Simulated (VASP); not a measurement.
# ZrO2 (Fm-3m) in VASP: a series of runs

Runs on ZrO2. Level: r2SCAN. Tasks: elastic constants.

Everything below comes from runs of VASP 6.6.1. Logs are shortened: lines on timing, memory, paths and dates and some standing lists are left out, and cuts for length are marked.

**1. The cell of the first run**

The structure is cubic, space group Fm-3m (No. 225). The conventional cell has a = 5.083 Å, b = 5.083 Å, c = 5.083 Å, α = 90.00°, β = 90.00°, γ = 90.00°. Within 2.9 Å of Zr (site symmetry m-3m) lie 8 O at 2.20 Å. O (site symmetry -43m) has 4 Zr at 2.20 Å and 6 O at 2.54 Å within 2.9 Å.

**2. Elastic constants, r2SCAN**

INCAR reads:

```
ALGO     = Normal         # electronic algorithm
EDIFF    = 1E-8           # SCF threshold, eV
ENCUT    = 660            # plane-wave cutoff, eV
GGA_COMPAT= False        
IBRION   = 6              # ionic algorithm
ISIF     = 3              # what is computed and relaxed
ISMEAR   = 0              # smearing method
KPAR     = 4            
LASPH    = True           # aspherical terms in the spheres
LCHARG   = False          # write CHGCAR
LMIXTAU  = True         
LREAL    = False          # projectors in reciprocal space
LWAVE    = False          # write WAVECAR
METAGGA  = R2SCAN         # meta-GGA
NELM     = 120            # most SCF steps
NFREE    = 2            
NSW      = 1              # ionic steps
POTIM    = 0.015          # step
PREC     = Accurate       # precision mode
SIGMA    = 0.01           # smearing width, eV
```

KPOINTS reads:

```
k-points
0
Gamma
  8 8 8
```

POSCAR reads:

```
ZrO2
1.0
    0.0000000000      2.5413969770      2.5413969770
    2.5413969770      0.0000000000      2.5413969770
    2.5413969770      2.5413969770      0.0000000000
Zr O
1 2
Direct
    0.0000000000      0.0000000000      0.0000000000
    0.2500000000      0.2500000000      0.2500000000
    0.7500000000      0.7500000000      0.7500000000
```

Potentials or basis: VASP PAW PBE potentials, release 64 (Zr_sv, O).

Command:

```sh
$ cat potpaw_PBE.64/Zr_sv/POTCAR potpaw_PBE.64/O/POTCAR > POTCAR
$ mpirun -np 4 vasp_std > vasp.out
```

OUTCAR:

```text
EDIFF = 1E-8
   ENCUT = 660
   IBRION = 6
   ISIF = 3
   ISMEAR = 0
   LASPH = True
   LREAL = False
   METAGGA = R2SCAN
   NELM = 120
   NFREE = 2
   NSW = 1
   POTIM = 0.015
   PREC = Accurate

 ion  position               nearest neighbor table
   1  0.000  0.000  0.000-   3 2.20   3 2.20   3 2.20   2 2.20   3 2.20   2 2.20   2 2.20   2 2.20

   2  0.250  0.250  0.250-   1 2.20   1 2.20   1 2.20   1 2.20
   3  0.750  0.750  0.750-   1 2.20   1 2.20   1 2.20   1 2.20

  LATTYP: Found a face centered cubic cell.
 ALAT       =     5.0827939540

  Lattice vectors:

 A1 = (   0.0000000000,   2.5413969770,   2.5413969770)
 A2 = (   2.5413969770,   0.0000000000,   2.5413969770)
 A3 = (   2.5413969770,   2.5413969770,   0.0000000000)

Analysis of symmetry for initial positions (statically):
=====================================================================
 Subroutine PRICEL returns:
 Original cell was already a primitive cell.

 Routine SETGRP: Setting up the symmetry group for a
 face centered cubic supercell.

 Subroutine GETGRP returns: Found 48 space group operations
 (whereof 48 operations were pure point group operations)
 out of a pool of 48 trial point group operations.

The static configuration has the point symmetry O_h .

Analysis of symmetry for dynamics (positions and initial velocities):
=====================================================================
 Subroutine PRICEL returns:
 Original cell was already a primitive cell.

 Routine SETGRP: Setting up the symmetry group for a
 face centered cubic supercell.

 Subroutine GETGRP returns: Found 48 space group operations
 (whereof 48 operations were pure point group operations)
 out of a pool of 48 trial point group operations.

The dynamic configuration has the point symmetry O_h .

 Subroutine INISYM returns: Found 48 space group operations
 (whereof 48 operations are pure point group operations),
 and found     1 'primitive' translations
[... 352 lines left out ...]
      1     -42.6065      2.00000
      2     -19.7017      2.00000
      3     -19.7012      2.00000
      4     -19.7005      2.00000
      5     -12.2542      2.00000
      6      -9.7083      2.00000
[... 433 lines left out ...]
      3     -19.9993      2.00000
      4     -19.8140      2.00000
      5     -10.8786      2.00000
      6     -10.2499      2.00000
[... 8 lines left out ...]
     15      13.6853      0.00000
     16      14.8655      0.00000

 [... further k-points ...]
[... 5 lines left out ...]
  --------------------------------------------------------------------------------------
  -------------------------------------------------------------------------------------
  Total        0.2254786      0.2211063      0.2211063      0.0000000      0.1063892      0.0000000
  in kB       11.0044498     10.7910604     10.7910604      0.0000000      5.1923106      0.0000000
  external PRESSURE =      10.8621902 kB  Pullay stress =       0.0000000 kB
[... 18 lines left out ...]
  FREE ENERGIE OF THE ION-ELECTRON SYSTEM (eV)
  ---------------------------------------------------
  free  energy   TOTEN  =       -45.8638683358 eV

  energy  without entropy=      -45.8638683358  energy(sigma->0) =      -45.86386834

 INTERNAL STRAIN TENSORS FROM STRAINED CELLS
 ============================================

 INTERNAL STRAIN TENSOR FOR ION    1 for displacements in x,y,z  (eV/Angst):
          X           Y           Z          XY          YZ          ZX
  --------------------------------------------------------------------------------
  x    -0.00000    -0.00000     0.00000     0.00000     0.00000    -0.00000
  y     0.00000    -0.00000    -0.00000    -0.00000     0.00000    -0.00000
  z    -0.00000     0.00000     0.00000     0.00000    -0.00000     0.00000

 INTERNAL STRAIN TENSORS FROM DISPLACED ATOMS
 ============================================

 INTERNAL STRAIN TENSOR FOR ION    1 for displacements in x,y,z  (eV/Angst):
          X           Y           Z          XY          YZ          ZX
  --------------------------------------------------------------------------------
  x     0.00000     0.00000     0.00000     0.00000     0.00000     0.00000
  y     0.00000     0.00000     0.00000     0.00000     0.00000     0.00000
  z     0.00000     0.00000     0.00000     0.00000     0.00000     0.00000

 INTERNAL STRAIN TENSOR FOR ION    3 for displacements in x,y,z  (eV/Angst):
          X           Y           Z          XY          YZ          ZX
  --------------------------------------------------------------------------------
  x     0.00000    -0.00000    -0.00000     0.00000     7.09115     0.00000
  y     0.00000    -0.00000     0.00000     0.00000     0.00000     7.09115
  z    -0.00000    -0.00000     0.00000     7.09115     0.00000     0.00000

 Eigenvectors and eigenvalues of the dynamical matrix
 ----------------------------------------------------

   1 f  =   17.340837 THz   108.955693 2PiTHz  578.428062 cm-1    71.715907 meV
             X         Y         Z           dx          dy          dz
      0.000000  0.000000  0.000000     0.000000    0.000000   -0.000000
      1.270698  1.270698  1.270698     0.023035    0.706731    0.000000
      3.812095  3.812095  3.812095    -0.023035   -0.706731   -0.000000
[... 43 lines left out ...]
   9 f/i=    0.003446 THz     0.021650 2PiTHz    0.114937 cm-1     0.014250 meV
             X         Y         Z           dx          dy          dz
      0.000000  0.000000  0.000000     0.278805   -0.810323    0.079734
      1.270698  1.270698  1.270698     0.116641   -0.339007    0.033358
      3.812095  3.812095  3.812095     0.116641   -0.339007    0.033358

--------------------------------------------------------------------------------------------------------

 ELASTIC MODULI CONTR FROM IONIC RELAXATION (kBar)
 Direction    XX          YY          ZZ          XY          YZ          ZX
 --------------------------------------------------------------------------------
 XX          -0.0000      0.0000     -0.0000      0.0000     -0.0000     -0.0000
 YY           0.0000     -0.0000      0.0000      0.0000      0.0000      0.0000
 ZZ          -0.0000      0.0000     -0.0000     -0.0000      0.0000     -0.0000
 XY           0.0000      0.0000     -0.0000   -249.3263     -0.0000     -0.0000
 YZ          -0.0000      0.0000      0.0000     -0.0000   -249.3263      0.0000
 ZX          -0.0000      0.0000     -0.0000     -0.0000     -0.0000   -249.3263
 --------------------------------------------------------------------------------

 TOTAL ELASTIC MODULI (kBar)
 Direction    XX          YY          ZZ          XY          YZ          ZX
 --------------------------------------------------------------------------------
 XX        5713.8541   1072.6064   1072.6064      0.0000      0.0000     -0.0000
 YY        1072.6064   5713.8541   1072.6064      0.0000     -0.0000      0.0000
 ZZ        1072.6064   1072.6064   5713.8541     -0.0000      0.0000     -0.0000
 XY           0.0000      0.0000     -0.0000    733.3081     -0.0000     -0.0000
 YZ           0.0000     -0.0000      0.0000     -0.0000    733.3081      0.0000
 ZX          -0.0000      0.0000     -0.0000     -0.0000     -0.0000    733.3081
 --------------------------------------------------------------------------------
```

stdout:

```text
POSCAR found type information on POSCAR ZrO
 POSCAR found :  2 types and       3 ions
 scaLAPACK will be used
 -----------------------------------------------------------------------------
|                                                                             |
|                                                                             |
|     You enforced a specific xc type in the INCAR file but a different       |
|     I HOPE YOU KNOW WHAT YOU ARE DOING!                                     |
[... 32 lines left out ...]
 Finite differences progress:
 bond charge predicted
 Finite differences progress:
 bond charge predicted
 Finite differences progress:
 bond charge predicted
 Finite differences progress:
 bond charge predicted
 Finite differences progress:
 bond charge predicted
 Finite differences progress:
 bond charge predicted
 Finite differences progress:
```

Run time: 37 min. Hardware: 4 MPI ranks of Oxide Virtual Turin-like, shared host; peak memory 0.32 GiB.

Results:

| Property | Result |
| --- | --- |
| Elastic constants C11, C12, C44 | 572, 108, 73 GPa |
| Voigt bulk modulus | 263 GPa |
| Highest phonon frequency at Γ, LO-TO splitting left out | 578 cm⁻¹ |

Phonon frequencies in cm⁻¹ (negative: imaginary):
```
              q point                    frequencies
(0.000, 0.000, 0.000)  0 0 0 251 251 251 578 578 578
```

Elastic tensor in Voigt notation (GPa, in the Cartesian axes of the cell as first typed):
```
572 108 108   0   0   0
108 572 108   0   0   0
108 108 572   0   0   0
  0   0   0  73   0   0
  0   0   0   0  73   0
  0   0   0   0   0  73
```

Clamped-ion elastic tensor (GPa):
```
572 108 108   0   0   0
108 572 108   0   0   0
108 108 572   0   0   0
  0   0   0  98   0   0
  0   0   0   0  98   0
  0   0   0   0   0  98
```

Note on the elastic constants: the cell is under a pressure of 1.1 GPa, the mean of the first three numbers on OUTCAR's first "in kB" line. That line isn't among those quoted here. VASP's IBRION = 6 tables leave the pressure out of the nine constants of the upper-left block (C11, C12, …, C33). This is a convention, and it matters only for a stressed cell: the moduli and the test of stability need the slopes of stress against strain, which include it. So 1.1 GPa was added to those nine, and the others, such as C44, are unchanged. That makes C11 572 GPa in place of 571, and the Voigt bulk modulus 263 GPa in place of 262. The table in the OUTCAR excerpt is as VASP printed it.

Caveat: the cell is under stress, which shifts elastic constants; the PAW data sets were made with another functional, which shifts forces and pressure a little.

**3. Elastic constants, r2SCAN**

This run uses another cell than the first one, of 10.82 Å³/atom.

INCAR reads:

```
SYSTEM = ZrO2
PREC = Accurate ; ENCUT = 660
EDIFF = 1E-8 ; ISMEAR = 0
SIGMA = 0.01 ; LREAL = .False.
LASPH = .True. ; NELM = 120
ALGO = Normal ; ISIF = 3
LWAVE = .False. ; LCHARG = .False.
METAGGA = R2SCAN ; LMIXTAU = .True.
NBANDS = 19 ; IBRION = 6
NFREE = 2 ; POTIM = 0.015
NSW = 1 ; GGA_COMPAT = .False.
KPAR = 4
```

KPOINTS reads:

```
regular mesh
0
Gamma
  8 8 8
  0 0 0
```

POSCAR reads:

```
ZrO2
1.0
    0.0000000000      2.5319521417      2.5319521417
    2.5319521417      0.0000000000      2.5319521417
    2.5319521417      2.5319521417      0.0000000000
Zr O
1 2
Direct
    0.0000000000      0.0000000000      0.0000000000
    0.2500000000      0.2500000000      0.2500000000
    0.7500000000      0.7500000000      0.7500000000
```

Potentials or basis: VASP PAW PBE potentials, release 64 (Zr_sv, O).

Command:

```sh
$ cat potpaw_PBE.64/Zr_sv/POTCAR potpaw_PBE.64/O/POTCAR > POTCAR
$ mpirun -np 4 vasp_std > vasp.out
```

Run time: 43 min. Hardware: 4 MPI ranks of Oxide Virtual Turin-like, shared host; peak memory 0.38 GiB.

Results (log left out):

```yaml
Elastic_constants_C11_C12_C44: 589, 118, 76 GPa
Voigt_bulk_modulus: 275 GPa
Highest_phonon_frequency_at_Γ_LO-TO_splitting_left_out: 588 cm⁻¹
```

Phonon frequencies in cm⁻¹ (negative: imaginary):
```csv
q point,frequencies
"(0.000, 0.000, 0.000)",0 0 0 263 263 263 588 588 588
```

Elastic tensor in Voigt notation (GPa, in the Cartesian axes of the cell as first typed):
```
589 118 118   0   0   0
118 589 118   0   0   0
118 118 589   0   0   0
  0   0   0  76   0   0
  0   0   0   0  76   0
  0   0   0   0   0  76
```

Clamped-ion elastic tensor (GPa):
```
589 118 118   0   0   0
118 589 118   0   0   0
118 118 589   0   0   0
  0   0   0 105   0   0
  0   0   0   0 105   0
  0   0   0   0   0 105
```

Note on the elastic constants: here the cell is under a pressure of 4.1 GPa, so 4.1 GPa was added to the nine constants of the upper-left block (C11, C12, …, C33). That makes C11 589 GPa in place of 585, and the Voigt bulk modulus 275 GPa in place of 271.

Caveat: the cell is under stress, which shifts elastic constants; the PAW data sets were made with another functional, which shifts forces and pressure a little.
